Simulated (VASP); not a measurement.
## TePtS: single point with PBE+D3(BJ)

The system is TePtS, a slab with vacuum.

```
Pt S Te
1.0
     3.76418    0.00000    0.00000
    -1.88209    3.25988    0.00000
     0.00000    0.00000   22.82437
Pt S Te
1 1 1
Direct
  0.00000 0.00000 0.26118
  0.33333 0.66667 0.31380
  0.66667 0.33333 0.19716
```

```json
{
 "Program": "VASP 6.6.1",
 "Task": "single point",
 "Functional": "PBE",
 "Dispersion": "D3(BJ)",
 "Potentials or basis": "VASP PAW PBE potentials, release 64 (Pt, S, Te)",
 "Cutoff": "400 eV",
 "k mesh": "9 × 9 × 1",
 "Occupations": "gaussian, width 0.05 eV",
 "Spin": "no spin polarisation"
}
```

- Largest force: 0.032 eV/Å
- Band gap on the k mesh: 0.87 eV (least direct gap 1.30 eV)
- Dispersion energy per atom: -0.311 eV

Forces in eV/Å, atoms in the order of the input:
```
Pt   0.000  0.000 -0.001
S    0.000  0.000 -0.031
Te   0.000  0.000  0.032
```

Levels at points of the mesh, in eV from the valence-band top:
| k point | band 9 | band 10 | band 11 | band 12 | band 13 | band 14 |
| --- | --- | --- | --- | --- | --- | --- |
| (0.00, 0.00, 0.00) | -0.49 | -0.02 | -0.02 | 2.91 | 2.91 | 3.91 |

It took 3.2 min on 1 thread of Intel Xeon 8481C, on a shared host, peak memory 0.35 GiB.

Caveat: spin-orbit coupling is left out, which moves the levels of the heavy elements.
